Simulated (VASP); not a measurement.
Here is a VASP 6.6.1 calculation.

Contents of INCAR:

```
SYSTEM = Be2CdS3
PREC = Accurate
ENCUT = 600
EDIFF = 1E-6
ISMEAR = 0
SIGMA = 0.15
LREAL = .False.
LASPH = .True.
NELM = 120
ALGO = Normal
ISIF = 2
LWAVE = .False.
LCHARG = .False.
GGA = PE
NBANDS = 26
GGA_COMPAT = .False.
```

Contents of KPOINTS:

```
Automatic mesh
0
Gamma
  5 5 5
  0 0 0
```

POSCAR

```
Be2CdS3
1.0
   -1.8152570890      1.8152570890      8.1042370630
    1.8152570890     -1.8152570890      8.1042370630
    1.8152570890      1.8152570890     -8.1042370630
Be Cd S
2 1 3
Direct
    0.6779857384      0.6779857384      0.0000000000
    0.3220142616      0.3220142616      0.0000000000
    0.0000000000      0.0000000000      0.0000000000
    0.6077756477      0.1077756477      0.5000000000
    0.8922243523      0.3922243523      0.5000000000
    0.2500000000      0.7500000000      0.5000000000
```

Potentials or basis: VASP PAW PBE potentials, release 64 (Be, Cd, S).

Run with:

```bash
$ cat potpaw_PBE.64/Be/POTCAR potpaw_PBE.64/Cd/POTCAR potpaw_PBE.64/S/POTCAR > POTCAR
$ mpirun -np 1 vasp_std > vasp.out
```

Problem. What does it give for the pressure?

Solution. 0.1 GPa.

Problem. Predict the band gap on the k mesh.

Solution. 2.60 eV.

Stress tensor (GPa, compression positive):
```
-0.04  0.00  0.00
 0.00 -0.04  0.00
 0.00  0.00  0.34
```

A k mesh can miss the band edges.

The PBE single point behind this (6 atoms in its input) took 10 min of wall time on one MPI rank of Intel Xeon 8481C. The host was shared with other jobs.
